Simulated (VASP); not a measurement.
# Al2Ru (Fddd) in VASP: single point with r2SCAN

Aim: the single point of Al2Ru with r2SCAN.

Everything below comes from runs of VASP 6.6.1. Logs are shortened: lines on timing, memory, paths and dates and some standing lists are left out, and cuts for length are marked.

**1. The cell of the first run**

Symmetry: Fddd, No. 70, orthorhombic system. The conventional cell has a = 4.969 Å, b = 7.881 Å, c = 8.423 Å, α = 90.00°, β = 90.00°, γ = 90.00°. Al (site symmetry 2) has 5 Ru at 2.42 to 2.87 Å and 9 Al at 2.45 to 3.14 Å within 3.2 Å. Within 3.2 Å of Ru (site symmetry 222) lie 10 Al at 2.42 to 2.87 Å and 4 Ru at 3.14 Å.

**2. Single point, r2SCAN**

POSCAR

```
Al2Ru
1.0
    0.0000000000      4.2115916476      3.9405274175
    2.4843666237      0.0000000000      3.9405274175
    2.4843666237      4.2115916476      0.0000000000
Al Ru
4 2
Direct
    0.0790459566      0.4209540434      0.0790459566
    0.4209540434      0.0790459566      0.4209540434
    0.1709540434      0.8290459566      0.1709540434
    0.8290459566      0.1709540434      0.8290459566
    0.7500000000      0.7500000000      0.7500000000
    0.5000000000      0.5000000000      0.5000000000
```

INCAR.step1

```
PREC = Accurate ; ENCUT = 520
ISMEAR = 0 ; SIGMA = 0.03
LREAL = F ; LASPH = T
NELM = 100 ; NBANDS = 29
GGA = PE ; ALGO = Normal
EDIFF = 1E-4 ; LWAVE = T
LCHARG = F
```

INCAR.step2

```
PREC = Accurate ; ENCUT = 520
EDIFF = 1E-7 ; ISMEAR = 0
SIGMA = 0.03 ; LREAL = F
LASPH = T ; NELM = 100
ALGO = Normal ; ISIF = 2
LWAVE = F ; LCHARG = F
METAGGA = R2SCAN ; LMIXTAU = T
NBANDS = 29 ; ISTART = 1
```

KPOINTS

```
Automatic mesh
0
Gamma
  10 10 10
```

Potentials or basis: VASP PAW PBE potentials, release 64 (Al, Ru_pv).

Command:

```console
> cat potpaw_PBE.64/Al/POTCAR potpaw_PBE.64/Ru_pv/POTCAR > POTCAR
> cp INCAR.step1 INCAR
> mpirun -np 1 vasp_std > vasp.out
> cp INCAR.step2 INCAR
> mpirun -np 1 vasp_std > vasp.out
```

OUTCAR:

```text
PREC = Accurate
   ENCUT = 520
   EDIFF = 1E-7
   ISMEAR = 0
   LREAL = F
   LASPH = T
   NELM = 100
   ISIF = 2
   METAGGA = R2SCAN
   ISTART = 1

 ion  position               nearest neighbor table
   1  0.079  0.421  0.079-   6 2.42   6 2.42   3 2.45   3 2.45   5 2.77   2 2.82   2 2.82   5 2.87
                             5 2.87   2 2.88   4 3.14   4 3.14   4 3.14   4 3.14
   2  0.421  0.079  0.421-   6 2.42   6 2.42   4 2.45   4 2.45   5 2.77   1 2.82   1 2.82   5 2.87
                             5 2.87   1 2.88   3 3.14   3 3.14   3 3.14   3 3.14
   3  0.171  0.829  0.171-   5 2.42   5 2.42   1 2.45   1 2.45   6 2.77   4 2.82   4 2.82   6 2.87
                             6 2.87   4 2.88   2 3.14   2 3.14   2 3.14   2 3.14
   4  0.829  0.171  0.829-   5 2.42   5 2.42   2 2.45   2 2.45   6 2.77   3 2.82   3 2.82   6 2.87
                             6 2.87   3 2.88   1 3.14   1 3.14   1 3.14   1 3.14
   5  0.750  0.750  0.750-   4 2.42   3 2.42   4 2.42   3 2.42   1 2.77   2 2.77   2 2.87   2 2.87
                             1 2.87   1 2.87   6 3.14   6 3.14   6 3.14   6 3.14
   6  0.500  0.500  0.500-   1 2.42   2 2.42   1 2.42   2 2.42   3 2.77   4 2.77   3 2.87   3 2.87
                             4 2.87   4 2.87   5 3.14   5 3.14   5 3.14   5 3.14

  LATTYP: Found a face centered orthorhombic cell.
 ALAT       =     4.9687332474
 B/A-ratio  =     1.5861295913
 C/A-ratio  =     1.6952375738

  Lattice vectors:

 A1 = (   0.0000000000,   4.2115916476,  -3.9405274175)
 A2 = (   2.4843666237,   4.2115916476,   0.0000000000)
 A3 = (   2.4843666237,   0.0000000000,  -3.9405274175)

Analysis of symmetry for initial positions (statically):
=====================================================================
 Subroutine PRICEL returns:
 Original cell was already a primitive cell.

 Routine SETGRP: Setting up the symmetry group for a
 face centered orthorhombic supercell.

 Subroutine GETGRP returns: Found  8 space group operations
 (whereof  4 operations were pure point group operations)
 out of a pool of  8 trial point group operations.

The static configuration has the point symmetry D_2 .
 The point group associated with its full space group is D_2h.

Analysis of symmetry for dynamics (positions and initial velocities):
=====================================================================
 Subroutine PRICEL returns:
 Original cell was already a primitive cell.

 Routine SETGRP: Setting up the symmetry group for a
 face centered orthorhombic supercell.

 Subroutine GETGRP returns: Found  8 space group operations
 (whereof  4 operations were pure point group operations)
 out of a pool of  8 trial point group operations.

The dynamic configuration has the point symmetry D_2 .
 The point group associated with its full space group is D_2h.

 Subroutine INISYM returns: Found  8 space group operations
 (whereof  4 operations are pure point group operations),
 and found     1 'primitive' translations

----------------------------------------------------------------------------------------

                                     Primitive cell

  volume of cell :      82.4606

  direct lattice vectors                    reciprocal lattice vectors
     0.000000000  4.211591648  3.940527417    -0.201258540  0.118719962  0.126886568
     2.484366624  0.000000000  3.940527417     0.201258540 -0.118719962  0.126886568
     2.484366624  4.211591648  0.000000000     0.201258540  0.118719962 -0.126886568

  length of vectors
     5.767604402  4.658308046  4.889742501     0.265894021  0.265894021  0.265894021

  position of ions in fractional coordinates (direct lattice)
     0.079045957  0.420954043  0.079045957
     0.420954043  0.079045957  0.420954043
     0.170954043  0.829045957  0.170954043
     0.829045957  0.170954043  0.829045957
     0.750000000  0.750000000  0.750000000
     0.500000000  0.500000000  0.500000000

  ion indices of the primitive-cell ions
   primitive index   ion index
                 1           1
                 2           2
                 3           3
                 4           4
                 5           5
                 6           6

----------------------------------------------------------------------------------------

 KPOINTS: Automatic mesh

Automatic generation of k-mesh.
 Grid dimensions read from file:
 generate k-points for:   10   10   10

 Generating k-lattice:

  Cartesian coordinates                     Fractional coordinates (reciprocal lattice)
    -0.020125854  0.011871996  0.012688657     0.100000000  0.000000000  0.000000000
     0.020125854 -0.011871996  0.012688657    -0.000000000  0.100000000 -0.000000000
     0.020125854  0.011871996 -0.012688657     0.000000000  0.000000000  0.100000000

  Length of vectors
     0.026589402  0.026589402  0.026589402

  Shift w.r.t. Gamma in fractional coordinates (k-lattice)
     0.000000000  0.000000000  0.000000000

 Subroutine IBZKPT returns following result:
 ===========================================

 Found    171 irreducible k-points:

 Following reciprocal coordinates:
            Coordinates               Weight
  0.000000  0.000000  0.000000      1.000000
  0.100000 -0.000000 -0.000000      8.000000
  0.200000 -0.000000 -0.000000      8.000000
  0.300000  0.000000  0.000000      8.000000
  0.400000  0.000000 -0.000000      8.000000
  0.500000 -0.000000 -0.000000      4.000000
[... 16 lines left out ...]
  0.300000  0.300000  0.000000      2.000000
  0.400000  0.300000  0.000000      8.000000
 [... further k-points ...]
   k-points           NKPTS =    171   k-points in BZ     NKDIM =    171   number of bands    NBANDS=     29
   number of dos      NEDOS =    301   number of ions     NIONS =      6
   total plane-waves  NPLWV =  62208
   dimension x,y,z NGX =    48 NGY =   36 NGZ =   36
   dimension x,y,z NGXF=    96 NGYF=   72 NGZF=   72
   ions per type =               4   2
   NGX,Y,Z   is equivalent  to a cutoff of  13.84, 12.85, 12.24 a.u.
   NGXF,Y,Z  is equivalent  to a cutoff of  27.67, 25.70, 24.48 a.u.
 SYSTEM =  unknown system
   PREC   = accura    normal or accurate (medium, high low for compatibility)
   ISTART =      1    job   : 0-new  1-cont  2-samecut
   ICHARG =      0    charge: 1-file 2-atom 10-const
   ISPIN  =      1    spin polarized calculation?
   LNONCOLLINEAR =      F non collinear calculations
   LSORBIT =      F    spin-orbit coupling
   LASPH  =      T    aspherical Exc in radial PAW
   ENCUT  =  520.0 eV  38.22 Ry    6.18 a.u.  10.72  8.66  9.09*2*pi/ulx,y,z
   NELM   =    100;   NELMIN=  2; NELMDL=  0     # of ELM steps
   EDIFF  = 0.1E-06   stopping-criterion for ELM
   LREAL  =      F    real-space projection
   EDIFFG = 0.1E-05   stopping-criterion for IOM
   NSW    =      0    number of steps for IOM
   IBRION =     -1    ionic relax: 0-MD 1-quasi-New 2-CG
   NFREE  =      0    steps in history (QN), initial steepest desc. (CG)
   ISIF   =      2    stress and relaxation
   ISYM   =      2    0-nonsym 1-usesym 2-fastsym
   POTIM  = 0.5000    time-step for ionic-motion
   TEBEG  =    0.0;   TEEND  =   0.0 temperature during run
   PSTRESS=    0.0 pullay stress
   NELECT =      40.0000    total number of electrons
   NUPDOWN=      -1.0000    fix difference up-down
   EMIN   =  10.00;   EMAX   =-10.00  energy-range for DOS
   EFERMI =   0.00;   METHOD = LEGACY
   ISMEAR =     0;   SIGMA  =   0.03  broadening in eV -4-tet -1-fermi 0-gaus
   EFERMI_NEDOS =   21; number of points for ismear=-14 and -15
   IALGO  =     38    algorithm
   IMIX   =      4    mixing-type and parameters
     AMIX     =   0.40;   BMIX     =  1.00
     AMIX_MAG =   1.60;   BMIX_MAG =  1.00
  volume/ion in A,a.u.               =      13.74        92.75
  Fermi-wavevector in a.u.,A,eV,Ry     =   1.286311  2.430776 22.512153  1.654597
  Thomas-Fermi vector in A             =   2.418393
   LORBIT       =      0    0 simple, 1 ext, 2 COOP (PROOUT), +10 PAW based schemes
   METAGGA = R2SCAN    functional components
   LHFCALC =     F    Hartree Fock is set to
   AEXX    =    0.0000 exact exchange contribution
   IVDW    =     0    specifies the selected vdW correction
   LEPSILON=     F    determine dielectric tensor
   LRPA    =     F    only Hartree local field effects (RPA)
 non-spin polarized calculation
 Gauss-broadening in eV      SIGMA  =   0.03
  energy-cutoff  :      520.00
  volume of cell :       82.46
 maximum number of plane-waves:      2240
 NGX is ok and might be reduce to    48

 number of electron      40.0000004 magnetization

 Free energy of the ion-electron system (eV)
  ---------------------------------------------------
  ext. energy  EPLUGINS =         0.00000000
  ---------------------------------------------------
  free energy    TOTEN  =       -81.13901520 eV

  energy without entropy =      -81.13901520  energy(sigma->0) =      -81.13901520

 E-fermi :  10.0804     XC(G=0): -12.8167

 val. band max:        9.9199510003   @ k =   0.0000   0.0000   0.0000
 cond. band min:      10.7694003806   @ k =   0.0000   0.4000   0.4000
 fundamental gap:      0.8494493803
 Fermi energy:        10.0804251141

 k-point     1 :       0.0000    0.0000    0.0000
  band No.  band energies     occupation
      1     -33.4567      2.00000
      2     -33.3686      2.00000
      3     -33.3647      2.00000
      4     -33.3621      2.00000
      5     -33.3460      2.00000
      6     -33.2590      2.00000
[... 21 lines left out ...]
     28      15.2528      0.00000
     29      15.2971      0.00000

 k-point     2 :       0.1000   -0.0000   -0.0000
  band No.  band energies     occupation
      1     -33.4560      2.00000
      2     -33.3777      2.00000
      3     -33.3649      2.00000
      4     -33.3551      2.00000
      5     -33.3439      2.00000
      6     -33.2601      2.00000
[... 21 lines left out ...]
     28      15.4841      0.00000
     29      15.6933      0.00000

 k-point     3 :       0.2000   -0.0000   -0.0000
  band No.  band energies     occupation
      1     -33.4540      2.00000
      2     -33.3891      2.00000
      3     -33.3668      2.00000
      4     -33.3495      2.00000
      5     -33.3367      2.00000
      6     -33.2632      2.00000
[... 21 lines left out ...]
     28      16.0717      0.00000
     29      16.7783      0.00000

 k-point     4 :       0.3000    0.0000    0.0000
  band No.  band energies     occupation
      1     -33.4511      2.00000
      2     -33.3996      2.00000
      3     -33.3689      2.00000
      4     -33.3469      2.00000
      5     -33.3270      2.00000
      6     -33.2676      2.00000
[... 21 lines left out ...]
     28      17.0525      0.00000
     29      17.4297      0.00000

 k-point     5 :       0.4000    0.0000   -0.0000
  band No.  band energies     occupation
      1     -33.4480      2.00000
      2     -33.4077      2.00000
      3     -33.3705      2.00000
      4     -33.3456      2.00000
      5     -33.3188      2.00000
      6     -33.2721      2.00000
[... 21 lines left out ...]
     28      17.6523      0.00000
     29      18.4112      0.00000
[... 510 lines left out ...]
     28      17.0028      0.00000
     29      17.6743      0.00000

 k-point    22 :      -0.2000    0.2000    0.0000
  band No.  band energies     occupation
      1     -33.4515      2.00000
      2     -33.4024      2.00000
      3     -33.3689      2.00000
      4     -33.3485      2.00000
      5     -33.3198      2.00000
      6     -33.2705      2.00000
[... 21 lines left out ...]
     28      17.4247      0.00000
     29      17.9745      0.00000

 k-point    23 :       0.3000    0.3000    0.0000
  band No.  band energies     occupation
      1     -33.4409      2.00000
      2     -33.3892      2.00000
      3     -33.3764      2.00000
      4     -33.3722      2.00000
      5     -33.3148      2.00000
      6     -33.2694      2.00000
[... 21 lines left out ...]
     28      15.1068      0.00000
     29      17.1936      0.00000

 k-point    24 :       0.4000    0.3000    0.0000
  band No.  band energies     occupation
      1     -33.4361      2.00000
      2     -33.3996      2.00000
      3     -33.3758      2.00000
      4     -33.3710      2.00000
      5     -33.3080      2.00000
      6     -33.2738      2.00000
[... 21 lines left out ...]
     28      15.6103      0.00000
     29      17.8620      0.00000

 [... further k-points ...]

------------------------ aborting loop because EDIFF is reached ----------------------------------------

  FORCE on cell =-STRESS in cart. coord.  units (eV):
  Direction    XX          YY          ZZ          XY          YZ          ZX
  --------------------------------------------------------------------------------------
  -------------------------------------------------------------------------------------
  Total       -3.8869855     -4.6062075     19.8599586      0.0000000      0.0000000      0.0000000
  in kB      -75.5226479    -89.4968586    385.8714347      0.0000000      0.0000000      0.0000000
  external PRESSURE =      73.6173094 kB  Pullay stress =       0.0000000 kB

 VOLUME and BASIS-vectors are now :
 -----------------------------------------------------------------------------
  energy-cutoff  :      520.00
  volume of cell :       82.46
      direct lattice vectors                 reciprocal lattice vectors
     0.000000000  4.211591648  3.940527417    -0.201258540  0.118719962  0.126886568
     2.484366624  0.000000000  3.940527417     0.201258540 -0.118719962  0.126886568
     2.484366624  4.211591648  0.000000000     0.201258540  0.118719962 -0.126886568

 POSITION                                       TOTAL-FORCE (eV/Angst)
 -----------------------------------------------------------------------------------
      1.24218      0.66582      1.97026        -0.000000     -0.468832     -0.000000
      1.24218      3.54577      1.97026        -0.000000      0.468832     -0.000000
      2.48437      1.43998      3.94053         0.000000      0.468832      0.000000
      2.48437      6.98321      3.94053         0.000000     -0.468832      0.000000
      3.72655      6.31739      5.91079        -0.000000      0.000000     -0.000000
      2.48437      4.21159      3.94053        -0.000000      0.000000      0.000000
 -----------------------------------------------------------------------------------
    total drift:                               -0.000000     -0.000000      0.000000

  FREE ENERGIE OF THE ION-ELECTRON SYSTEM (eV)
  ---------------------------------------------------
  free  energy   TOTEN  =       -81.1390152038 eV

  energy  without entropy=      -81.1390152038  energy(sigma->0) =      -81.13901520
```

Wall time 40 min (1 thread of AMD EPYC (Zen 4), shared host); peak memory 0.45 GiB.

What came out:

| Item | Value |
| --- | --- |
| Free energy | -81.1390 eV |
| Pressure | 7.4 GPa |
| Largest force | 0.469 eV/Å |
| Band gap on the k mesh | 0.85 eV (least direct gap 1.30 eV) |

Forces in eV/Å, atoms in the order of the input:
```
Al   0.000 -0.469  0.000
Al   0.000  0.469  0.000
Al   0.000  0.469  0.000
Al   0.000 -0.469  0.000
Ru   0.000  0.000  0.000
Ru   0.000  0.000  0.000
```

Caveat: the stress differs along the axes, from -9 to 39 GPa; the PAW data sets were made with another functional, which shifts forces and pressure a little.
